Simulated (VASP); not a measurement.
Wanted: the native input for a VASP 6.6.1 run.

- Task: single point
- Functional: LDA
- Potentials or basis: VASP PAW LDA potentials, release 64 (Se, W_sv)
- Cutoff: 400 eV
- k mesh: 12 × 12 × 1
- Occupations: gaussian, width 0.04 eV
- Spin: no spin polarisation
- Dipole correction: yes
- Further INCAR settings: ALGO = Normal; EDIFF = 1e-06; NBANDS = 20; NELMDL = -8

The structure of WSe2 lies in POSCAR:

```
WSe2
1.0
    3.2472422701      0.0000000000      0.0000000000
   -1.6236211351      2.8121942982      0.0000000000
    0.0000000000      0.0000000000     24.9879581036
Se W
2 1
Direct
    0.6666666667      0.3333333333      0.5775155854
    0.6666666667      0.3333333333      0.7120618789
    0.0000000000      1.0000000000      0.6455354913
```

These files were run (other wordings do the same):

INCAR

```
SYSTEM = WSe2
ALGO     = Normal         ! electronic algorithm
DIPOL    = 0.5 0.5 0.645
EDIFF    = 1E-6           ! SCF threshold, eV
ENCUT    = 400            ! plane-wave cutoff, eV
GGA      = CA             ! functional
GGA_COMPAT= .False.      
IDIPOL   = 3            
ISIF     = 2              ! what is computed and relaxed
ISMEAR   = 0              ! smearing method
LASPH    = .True.         ! aspherical terms in the spheres
LCHARG   = .True.         ! write CHGCAR
LDIPOL   = .True.       
LELF     = .True.         ! ELF
LREAL    = .False.        ! projectors in reciprocal space
LVACPOTAV= .True.       
LVHAR    = .True.       
LWAVE    = .False.        ! write WAVECAR
NBANDS   = 20             ! bands
NELM     = 120            ! most SCF steps
NELMDL   = -8           
PREC     = Accurate       ! precision mode
SIGMA    = 0.04           ! smearing width, eV
```

KPOINTS

```
k-points
0
Gamma
  12 12 1
  0 0 0
```

Potentials or basis: VASP PAW LDA potentials, release 64 (Se, W_sv).

Command:

```console
$ cat potpaw_LDA.64/Se/POTCAR potpaw_LDA.64/W_sv/POTCAR > POTCAR
$ mpirun -np 1 vasp_std > vasp.out
```

Results of the run:

```
Largest force          : 0.554 eV/Å
Band gap on the k mesh : 1.63 eV (least direct gap 1.78 eV)
```

Caveat: spin-orbit coupling is left out, which moves the levels of the heavy elements.

Run time: 110 s on 1 thread of Intel Xeon 8481C, with other jobs on the host, peak memory 0.26 GiB.
